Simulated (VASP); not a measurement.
Here is a VASP 6.6.1 calculation.

File INCAR:

```
SYSTEM = Al
PREC     = Accurate       ! precision mode
ENCUT    = 520            ! plane-wave cutoff, eV
EDIFF    = 1E-7           ! SCF threshold, eV
ISMEAR   = 0              ! smearing method
SIGMA    = 0.15           ! smearing width, eV
LREAL    = .False.        ! projectors in reciprocal space
LASPH    = .True.         ! aspherical terms in the spheres
NELM     = 60             ! most SCF steps
ALGO     = Fast           ! electronic algorithm
ISIF     = 2              ! what is computed and relaxed
LWAVE    = .False.        ! write WAVECAR
LCHARG   = .False.        ! write CHGCAR
GGA      = PE             ! functional
ISYM     = 0            
NBANDS   = 14             ! bands
```

Contents of KPOINTS:

```
regular mesh
0
Gamma
  16 16 5
  0 0 0
```

POSCAR

```
Al
1.0
   -1.6174623135      1.6174623135     -1.6174623135
   -1.6174623135     -1.6174623135      1.6174623135
   -1.6174623135      5.1758794034      7.7638191050
Al
4
Direct
   -0.0875000000     -0.7875000000      0.8750000000
    0.4875000000      0.3875000000      0.1250000000
   -0.0375000000     -0.3375000000      0.3750000000
    0.4375000000     -0.0625000000      0.6250000000
```

Potentials or basis: VASP PAW PBE potentials, release 64 (Al).

Run with:

```console
$ cat potpaw_PBE.64/Al/POTCAR > POTCAR
$ mpirun -np 1 vasp_std > vasp.out
```

(1) What does it give for the pressure?

(2) What does it give for the band gap on the k mesh?

Answers

(1) -0.1 GPa.

(2) zero (bands 6 and 7 overlap by 6.25 eV).

Caveat: the cell differs from its parent crystal (the part above a cut slid along it).

The PBE single point behind this (4 atoms in its input) took 3.8 min of wall time on one MPI rank of Intel Xeon 6975P-C (Granite Rapids). The host was shared, so the time is rough.
